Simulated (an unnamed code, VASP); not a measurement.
## Be in VASP and in the unnamed code

Contents of INCAR:

```
SYSTEM = Be
PREC = Accurate
ENCUT = 520
EDIFF = 1E-6
ISMEAR = 0
SIGMA = 0.15
LREAL = .FALSE.
LASPH = .TRUE.
NELM = 80
ALGO = Fast
ISIF = 2
LWAVE = .FALSE.
LCHARG = .TRUE.
GGA = PE
IVDW = 12
LELF = .TRUE.
LVHAR = .TRUE.
NBANDS = 9
```

File KPOINTS:

```
Automatic mesh
0
G
  24 24 12
  0 0 0
```

POSCAR

```
Be
1.0
    2.1588417127      0.0000000000      0.0000000000
   -1.0794208564      1.8696117660      0.0000000000
    0.0000000000      0.0000000000      3.4126027556
Be
2
Direct
    0.2862733755      0.6666666667      0.2500000000
    0.7137266245      0.3333333333      0.7500000000
```

Input for the unnamed code:

```yaml
crystal:
  lattice:
    - [2.1588417127, 0.0, 0.0]
    - [-1.0794208564, 1.869611766, 0.0]
    - [0.0, 0.0, 3.4126027556]
  atoms:
    - { symbol: Be, position: [0.2862733755, 0.6666666667, 0.25] }
    - { symbol: Be, position: [0.7137266245, 0.3333333333, 0.75] }
basis:
  ecutwfc: 520.0
kpoints:
  mp_grid: { grid: [24, 24, 12] }
hamiltonian:
  xc: pbe
  dispersion: d3bj
scf:
  occupations: { method: gaussian, width: 0.15 }
output:
  forces: true
  stress: true
  eigenvalues: true
  write_density: true
  write_potential: true
  elf: true
  volumetric_format: npy
```

Change from the starting cell: mode 4 frozen in at -0.104 Å, equal normal strain along x, y and z -0.0250.

Alike in both runs: task single point; functional PBE; dispersion D3(BJ); k mesh 24 × 24 × 12; occupations gaussian, width 0.15 eV; no spin polarisation.

|  | VASP | unnamed code |
| --- | --- | --- |
| version | VASP 6.6.1 | unnamed code |
| potentials or method | VASP PAW PBE potentials, release 64 (Be) | scalar-relativistic, plane waves, PAW |
| plane-wave cutoff (eV) | 520 | 520 |
| valence electrons in the cell | 4 | 4 |

The unnamed code gave:

- gap on the k mesh at the Fermi level (eV): none
- pressure (GPa): 12.5
- traceless stress, the component that is largest in VASP (GPa): 8.03
- rms of the force components (eV/Å): 0.516

**Question.** Which values does VASP return?

**Answer.** gap on the k mesh at the Fermi level (eV): none; pressure (GPa): 12.8; traceless stress, the component that is largest in VASP (GPa): 8.05; rms of the force components (eV/Å): 0.516.

Atom by atom the forces differ by 0.000 eV/Å (rms over components). A gap of «none» marks a metal or a gap that the smearing closes.

Run times:

|  | VASP | unnamed code |
| --- | --- | --- |
| wall time | not given | 21 s |
| run on | 1 core | 1 thread |
| processor | Intel Xeon Platinum 8488C (Sapphire Rapids) | Arm Neoverse V1 |
| launch command | `mpirun -np 1 vasp_std > vasp.out` | `dft run input.yaml --threads 1 --pin off --max-ram 2048MiB --backend cpu --events-out ev --progress --plain --runs-dir out` |

Each time is that of a single run on a shared host, so it is rough. A time includes anything else that the run computed. The unnamed code was a development build.
